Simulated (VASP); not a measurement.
# AlN in VASP: notebook

Aim: see how the results for AlN move with the level of theory and the settings. Levels: revPBE, PBE. Tasks: single point.

Everything below comes from runs of VASP 6.6.1. Logs are shortened: lines on timing, memory, paths and dates and some standing lists are left out, and cuts for length are marked.

### Step 1. The cell of the first run

The cell holds a slab with vacuum, 2 atoms: a = 3.032 Å, b = 3.032 Å, c = 28.000 Å, α = 90.00°, β = 90.00°, γ = 120.00°.

### Step 2. Single point, revPBE

The input, INCAR:

```
SYSTEM = AlN
  PREC = Accurate
  ENCUT = 520
  EDIFF = 1E-6
  ISMEAR = 0
  SIGMA = 0.02
  LREAL = .False.
  LASPH = .True.
  NELM = 120
  ALGO = Normal
  ISIF = 2
  LWAVE = .False.
  LCHARG = .False.
  LDIPOL = .True.
  IDIPOL = 3
  DIPOL = 0.5 0.5 0.500
  GGA = RE
  NBANDS = 11
  GGA_COMPAT = .False.
  NELMDL = -8
```

The input, KPOINTS:

```
regular mesh
0
Gamma
  9 9 1
  0 0 0
```

The input, POSCAR:

```
AlN
1.0
    3.0320000000      0.0000000000      0.0000000000
   -1.5160000000      2.6257890243      0.0000000000
    0.0000000000      0.0000000000     28.0000000000
Al N
1 1
Direct
    0.3333333333      0.6666666667      0.5127500000
    0.6666666667      0.3333333333      0.4872500000
```

Potentials or basis: VASP PAW PBE potentials, release 64 (Al, N).

Run with:

```bash
$ cat potpaw_PBE.64/Al/POTCAR potpaw_PBE.64/N/POTCAR > POTCAR
$ mpirun -np 1 vasp_std > vasp.out
```

OUTCAR:

```text
SYSTEM = AlN
   PREC = Accurate
   ENCUT = 520
   EDIFF = 1E-6
   ISMEAR = 0
   LREAL = .False.
   LASPH = .True.
   NELM = 120
   ISIF = 2
   GGA = RE
   NELMDL = -8

 ion  position               nearest neighbor table
   1  0.333  0.667  0.513-   2 1.89   2 1.89   2 1.89
   2  0.667  0.333  0.487-   1 1.89   1 1.89   1 1.89

  LATTYP: Found a hexagonal cell.
 ALAT       =     3.0320000000
 C/A-ratio  =     9.2348284960

  Lattice vectors:

 A1 = (   3.0320000000,   0.0000000000,   0.0000000000)
 A2 = (  -1.5160000000,   2.6257890243,   0.0000000000)
 A3 = (   0.0000000000,   0.0000000000,  28.0000000000)

Analysis of symmetry for initial positions (statically):
=====================================================================
 Subroutine PRICEL returns:
 Original cell was already a primitive cell.

 Routine SETGRP: Setting up the symmetry group for a
 hexagonal supercell.

 Subroutine GETGRP returns: Found  6 space group operations
 (whereof  6 operations were pure point group operations)
 out of a pool of 24 trial point group operations.

The static configuration has the point symmetry C_3v.

Analysis of symmetry for dynamics (positions and initial velocities):
=====================================================================
 Subroutine PRICEL returns:
 Original cell was already a primitive cell.

 Routine SETGRP: Setting up the symmetry group for a
 hexagonal supercell.

 Subroutine GETGRP returns: Found  6 space group operations
 (whereof  6 operations were pure point group operations)
 out of a pool of 24 trial point group operations.

The dynamic configuration has the point symmetry C_3v.

 Subroutine INISYM returns: Found  6 space group operations
 (whereof  6 operations are pure point group operations),
 and found     1 'primitive' translations

----------------------------------------------------------------------------------------

                                     Primitive cell

  volume of cell :     222.9190

  direct lattice vectors                    reciprocal lattice vectors
     3.032000000  0.000000000  0.000000000     0.329815303  0.190418954  0.000000000
    -1.516000000  2.625789024  0.000000000     0.000000000  0.380837908  0.000000000
     0.000000000  0.000000000 28.000000000     0.000000000  0.000000000  0.035714286

  length of vectors
     3.032000000  3.032000000 28.000000000     0.380837908  0.380837908  0.035714286

  position of ions in fractional coordinates (direct lattice)
     0.333333333  0.666666667  0.512750000
     0.666666667  0.333333333  0.487250000

  ion indices of the primitive-cell ions
   primitive index   ion index
                 1           1
                 2           2

----------------------------------------------------------------------------------------

 KPOINTS: regular mesh

Automatic generation of k-mesh.
 Grid dimensions read from file:
 generate k-points for:    9    9    1

 Generating k-lattice:

  Cartesian coordinates                     Fractional coordinates (reciprocal lattice)
     0.036646145  0.021157662  0.000000000     0.111111111  0.000000000  0.000000000
     0.000000000  0.042315323  0.000000000     0.000000000  0.111111111  0.000000000
     0.000000000  0.000000000  0.035714286     0.000000000  0.000000000  1.000000000

  Length of vectors
     0.042315323  0.042315323  0.035714286

  Shift w.r.t. Gamma in fractional coordinates (k-lattice)
     0.000000000  0.000000000  0.000000000

 Subroutine IBZKPT returns following result:
 ===========================================

 Found     12 irreducible k-points:

 Following reciprocal coordinates:
            Coordinates               Weight
  0.000000  0.000000  0.000000      1.000000
  0.111111  0.000000  0.000000      6.000000
  0.222222  0.000000  0.000000      6.000000
  0.333333  0.000000  0.000000      6.000000
  0.444444  0.000000  0.000000      6.000000
  0.111111  0.111111  0.000000      6.000000
  0.222222  0.111111  0.000000     12.000000
  0.333333  0.111111  0.000000     12.000000
  0.444444  0.111111  0.000000      6.000000
  0.222222  0.222222  0.000000      6.000000
  0.333333  0.222222  0.000000     12.000000
  0.333333  0.333333  0.000000      2.000000
   k-points           NKPTS =     12   k-points in BZ     NKDIM =     12   number of bands    NBANDS=     11
   number of dos      NEDOS =    301   number of ions     NIONS =      2
   total plane-waves  NPLWV = 120960
   dimension x,y,z NGX =    24 NGY =   24 NGZ =  210
   dimension x,y,z NGXF=    48 NGYF=   48 NGZF=  420
   ions per type =               1   1
   NGX,Y,Z   is equivalent  to a cutoff of  13.16, 13.16, 12.47 a.u.
   NGXF,Y,Z  is equivalent  to a cutoff of  26.32, 26.32, 24.94 a.u.
 SYSTEM =  AlN
   PREC   = accura    normal or accurate (medium, high low for compatibility)
   ISTART =      0    job   : 0-new  1-cont  2-samecut
   ICHARG =      2    charge: 1-file 2-atom 10-const
   ISPIN  =      1    spin polarized calculation?
   LNONCOLLINEAR =      F non collinear calculations
   LSORBIT =      F    spin-orbit coupling
   LASPH  =      T    aspherical Exc in radial PAW
   ENCUT  =  520.0 eV  38.22 Ry    6.18 a.u.   5.64  5.64 52.06*2*pi/ulx,y,z
   NELM   =    120;   NELMIN=  2; NELMDL= -8     # of ELM steps
   EDIFF  = 0.1E-05   stopping-criterion for ELM
   LREAL  =      F    real-space projection
   EDIFFG = 0.1E-04   stopping-criterion for IOM
   NSW    =      0    number of steps for IOM
   IBRION =     -1    ionic relax: 0-MD 1-quasi-New 2-CG
   NFREE  =      0    steps in history (QN), initial steepest desc. (CG)
   ISIF   =      2    stress and relaxation
   ISYM   =      2    0-nonsym 1-usesym 2-fastsym
   POTIM  = 0.5000    time-step for ionic-motion
   TEBEG  =    0.0;   TEEND  =   0.0 temperature during run
   PSTRESS=    0.0 pullay stress
   NELECT =       8.0000    total number of electrons
   NUPDOWN=      -1.0000    fix difference up-down
   EMIN   =  10.00;   EMAX   =-10.00  energy-range for DOS
   EFERMI =   0.00;   METHOD = LEGACY
   ISMEAR =     0;   SIGMA  =   0.02  broadening in eV -4-tet -1-fermi 0-gaus
   EFERMI_NEDOS =   21; number of points for ismear=-14 and -15
   IALGO  =     38    algorithm
   IMIX   =      4    mixing-type and parameters
     AMIX     =   0.40;   BMIX     =  1.00
     AMIX_MAG =   1.60;   BMIX_MAG =  1.00
  volume/ion in A,a.u.               =     111.46       752.17
  Fermi-wavevector in a.u.,A,eV,Ry     =   0.539994  1.020441  3.967374  0.291594
  Thomas-Fermi vector in A             =   1.566926
   LORBIT       =      0    0 simple, 1 ext, 2 COOP (PROOUT), +10 PAW based schemes
   GGA     = RE    functional components
   LHFCALC =     F    Hartree Fock is set to
   AEXX    =    0.0000 exact exchange contribution
   IVDW    =     0    specifies the selected vdW correction
   LEPSILON=     F    determine dielectric tensor
   LRPA    =     F    only Hartree local field effects (RPA)
 non-spin polarized calculation
 Gauss-broadening in eV      SIGMA  =   0.02
  energy-cutoff  :      520.00
  volume of cell :      222.92
 maximum number of plane-waves:      6043
 NGX is ok and might be reduce to    24
   NGX = 11   NGY = 11   NGZ =105

 number of electron       8.0000000 magnetization

 dipolmoment           0.000000      0.000000     -0.173117 electrons x Angstroem

 Free energy of the ion-electron system (eV)
  ---------------------------------------------------
  ext. energy  EPLUGINS =         0.00000000
  ---------------------------------------------------
  free energy    TOTEN  =       -11.91781594 eV

  energy without entropy =      -11.91781594  energy(sigma->0) =      -11.91781594

 E-fermi :  -3.9196     XC(G=0):  -1.6302

 val. band max:       -4.0505233079   @ k =   0.0000   0.0000   0.0000
 cond. band min:      -3.3661202619   @ k =   0.0000   0.0000   0.0000
 fundamental gap:      0.6844030460
 Fermi energy:        -3.9196391591

 k-point     1 :       0.0000    0.0000    0.0000
  band No.  band energies     occupation
      1     -18.0465      2.00000
      2      -7.9496      2.00000
      3      -4.0505      2.00000
      4      -4.0505      2.00000
      5      -3.3661      0.00000
      6      -0.9487      0.00000
      7      -0.3785      0.00000
      8       0.5993      0.00000
      9       1.8436      0.00000
     10       2.7651      0.00000
     11       3.1194      0.00000

 k-point     2 :       0.1111    0.0000    0.0000
  band No.  band energies     occupation
      1     -17.9039      2.00000
      2      -7.7689      2.00000
      3      -4.7622      2.00000
      4      -4.1718      2.00000
      5      -3.1081      0.00000
      6      -0.6739      0.00000
      7      -0.1043      0.00000
      8       0.8811      0.00000
      9       2.1471      0.00000
     10       3.0215      0.00000
     11       3.4165      0.00000

 k-point     3 :       0.2222    0.0000    0.0000
  band No.  band energies     occupation
      1     -17.5112      2.00000
      2      -7.3631      2.00000
      3      -5.9914      2.00000
      4      -4.4588      2.00000
      5      -2.6367      0.00000
      6       0.1095      0.00000
      7       0.6909      0.00000
      8       1.6768      0.00000
      9       2.9576      0.00000
     10       3.6136      0.00000
     11       4.1509      0.00000
[... 99 lines left out ...]
 k-point    11 :       0.3333    0.2222    0.0000
  band No.  band energies     occupation
      1     -16.4272      2.00000
      2      -8.1699      2.00000
      3      -6.4890      2.00000
      4      -4.9682      2.00000
      5      -1.2486      0.00000
      6       0.9220      0.00000
      7       3.2388      0.00000
      8       4.1567      0.00000
      9       4.7002      0.00000
     10       5.6104      0.00000
     11       6.2302      0.00000

 k-point    12 :       0.3333    0.3333    0.0000
  band No.  band energies     occupation
      1     -16.3172      2.00000
      2      -7.6130      2.00000
      3      -7.4804      2.00000
      4      -4.7528      2.00000
      5      -0.7377      0.00000
      6       0.4826      0.00000
      7       2.7626      0.00000
      8       5.9136      0.00000
      9       6.0053      0.00000
     10       6.2899      0.00000
     11       6.7321      0.00000

------------------------ aborting loop because EDIFF is reached ----------------------------------------

 vacuum level on the upper side and lower side of the slab       (xc-potential included)        -1.946         1.919

  FORCE on cell =-STRESS in cart. coord.  units (eV):
  Direction    XX          YY          ZZ          XY          YZ          ZX
  --------------------------------------------------------------------------------------
  -------------------------------------------------------------------------------------
  Total        1.0158472      1.0158472     -2.9015100     -0.0000000      0.0000000      0.0000000
  in kB        7.3011607      7.3011607    -20.8539151     -0.0000000      0.0000000      0.0000000
  external PRESSURE =      -2.0838646 kB  Pullay stress =       0.0000000 kB

 VOLUME and BASIS-vectors are now :
 -----------------------------------------------------------------------------
  energy-cutoff  :      520.00
  volume of cell :      222.92
      direct lattice vectors                 reciprocal lattice vectors
     3.032000000  0.000000000  0.000000000     0.329815303  0.190418954  0.000000000
    -1.516000000  2.625789024  0.000000000     0.000000000  0.380837908  0.000000000
     0.000000000  0.000000000 28.000000000     0.000000000  0.000000000  0.035714286

 POSITION                                       TOTAL-FORCE (eV/Angst)
 -----------------------------------------------------------------------------------
     -0.00000      1.75053     14.35700        -0.000000      0.000000     -4.063261
      1.51600      0.87526     13.64300         0.000000     -0.000000      4.063261
 -----------------------------------------------------------------------------------
    total drift:                               -0.000000      0.000000     -0.000073

  FREE ENERGIE OF THE ION-ELECTRON SYSTEM (eV)
  ---------------------------------------------------
  free  energy   TOTEN  =       -11.9178159359 eV

  energy  without entropy=      -11.9178159359  energy(sigma->0) =      -11.91781594

 vacuum level on the upper side and lower side of the slab        -0.930         3.054
```

Run time: 62 s. Hardware: 1 thread of Intel Xeon Platinum 8375C at 2.90GHz (Ice Lake), shared host; peak memory 0.33 GiB.

What came out:

* Free energy: -11.9178 eV
* Largest force: 4.063 eV/Å
* Band gap on the k mesh: 0.68 eV

Forces in eV/Å, atoms in the order of the input:
```
Al   0.000  0.000 -4.063
N    0.000  0.000  4.063
```

Caveat: semilocal functionals underestimate gaps, and a narrow one can read as zero; the PAW data sets were made with another functional, which shifts forces and pressure a little.

### Step 3. Single point, PBE

This run uses another cell than the first one.

The input, INCAR:

```
PREC = Accurate
ENCUT = 520
EDIFF = 1E-6
ISMEAR = 0
SIGMA = 0.02
LREAL = False
LASPH = True
NELM = 120
ALGO = Normal
ISIF = 2
LWAVE = False
LCHARG = False
LDIPOL = True
IDIPOL = 3
DIPOL = 0.5 0.5 0.500
GGA = PE
NBANDS = 11
GGA_COMPAT = False
NELMDL = -8
```

The input, KPOINTS:

```
Automatic mesh
0
Gamma
  9 9 1
```

The input, POSCAR:

```
AlN
1.0
    3.0820000000      0.0000000000      0.0000000000
   -1.5410000000      2.6690902944      0.0000000000
    0.0000000000      0.0000000000     28.0000000000
Al N
1 1
Direct
    0.3333333333      0.6666666667      0.5051071429
    0.6666666667      0.3333333333      0.4948928571
```

Potentials or basis: VASP PAW PBE potentials, release 64 (Al, N).

Run with:

```bash
$ cat potpaw_PBE.64/Al/POTCAR potpaw_PBE.64/N/POTCAR > POTCAR
$ mpirun -np 1 vasp_std > vasp.out
```

OUTCAR:

```text
PREC = Accurate
   ENCUT = 520
   EDIFF = 1E-6
   ISMEAR = 0
   LREAL = False
   LASPH = True
   NELM = 120
   ISIF = 2
   GGA = PE
   NELMDL = -8

 ion  position               nearest neighbor table
   1  0.333  0.667  0.505-   2 1.80   2 1.80   2 1.80
   2  0.667  0.333  0.495-   1 1.80   1 1.80   1 1.80

  LATTYP: Found a hexagonal cell.
 ALAT       =     3.0820000000
 C/A-ratio  =     9.0850097339

  Lattice vectors:

 A1 = (   3.0820000000,   0.0000000000,   0.0000000000)
 A2 = (  -1.5410000000,   2.6690902944,   0.0000000000)
 A3 = (   0.0000000000,   0.0000000000,  28.0000000000)

Analysis of symmetry for initial positions (statically):
=====================================================================
 Subroutine PRICEL returns:
 Original cell was already a primitive cell.

 Routine SETGRP: Setting up the symmetry group for a
 hexagonal supercell.

 Subroutine GETGRP returns: Found  6 space group operations
 (whereof  6 operations were pure point group operations)
 out of a pool of 24 trial point group operations.

The static configuration has the point symmetry C_3v.

Analysis of symmetry for dynamics (positions and initial velocities):
[... 167 lines left out ...]
     10       2.4216      0.00000
     11       2.4868      0.00000
[... 141 lines left out ...]
 k-point    12 :       0.3333    0.3333    0.0000
  band No.  band energies     occupation
      1     -16.4894      2.00000
      2      -8.1065      2.00000
      3      -7.9507      2.00000
      4      -4.4309      2.00000
      5       0.8786      0.00000
      6       2.6545      0.00000
      7       4.9951      0.00000
      8       5.1738      0.00000
      9       6.2823      0.00000
     10       6.8636      0.00000
     11       6.9148      0.00000

------------------------ aborting loop because EDIFF is reached ----------------------------------------

 vacuum level on the upper side and lower side of the slab       (xc-potential included)        -1.015         0.997

  FORCE on cell =-STRESS in cart. coord.  units (eV):
  Direction    XX          YY          ZZ          XY          YZ          ZX
  --------------------------------------------------------------------------------------
  -------------------------------------------------------------------------------------
  Total        1.1036393      1.1036393     -0.4603366      0.0000000      0.0000000     -0.0000000
  in kB        7.6768635      7.6768635     -3.2020796      0.0000000      0.0000000     -0.0000000
  external PRESSURE =       4.0505491 kB  Pullay stress =       0.0000000 kB

 VOLUME and BASIS-vectors are now :
 -----------------------------------------------------------------------------
  energy-cutoff  :      520.00
  volume of cell :      230.33
      direct lattice vectors                 reciprocal lattice vectors
     3.082000000  0.000000000  0.000000000     0.324464633  0.187329743  0.000000000
    -1.541000000  2.669090294  0.000000000     0.000000000  0.374659487  0.000000000
     0.000000000  0.000000000 28.000000000     0.000000000  0.000000000  0.035714286

 POSITION                                       TOTAL-FORCE (eV/Angst)
 -----------------------------------------------------------------------------------
     -0.00000      1.77939     14.14300         0.000000      0.000000     -1.581396
      1.54100      0.88970     13.85700        -0.000000     -0.000000      1.581396
 -----------------------------------------------------------------------------------
    total drift:                               -0.000000     -0.000000     -0.000196

  FREE ENERGIE OF THE ION-ELECTRON SYSTEM (eV)
  ---------------------------------------------------
  free  energy   TOTEN  =       -13.6198318838 eV

  energy  without entropy=      -13.6198318838  energy(sigma->0) =      -13.61983188

 vacuum level on the upper side and lower side of the slab         0.003         2.054
```

stdout:

```text
POSCAR found type information on POSCAR AlN
 POSCAR found :  2 types and       2 ions
 scaLAPACK will be used
 LDA part: xc-table for (Slater+PW92), standard interpolation
 POSCAR, INCAR and KPOINTS ok, starting setup
 FFT: planning ... GRIDC
 FFT: planning ... GRID_SOFT
 FFT: planning ... GRID
 WAVECAR not read
 entering main loop
```

It took 62 s on 1 thread of Intel Xeon Platinum 8375C at 2.90GHz (Ice Lake), shared host; peak memory 0.33 GiB.

What came out:

* Free energy: -13.6198 eV
* Largest force: 1.581 eV/Å
* Band gap on the k mesh: 2.40 eV (least direct gap 2.86 eV)

Forces on the atoms (eV/Å):
```
Al   0.000  0.000 -1.581
N    0.000  0.000  1.581
```

Levels at points of the mesh, in eV from the valence-band top:
| k point | band 2 | band 3 | band 4 | band 5 | band 6 | band 7 |
| --- | --- | --- | --- | --- | --- | --- |
| (0.00, 0.00, 0.00) | -2.49 | -0.46 | -0.46 | 2.40 | 4.47 | 4.91 |

(Part 1 of 2 ends here.)
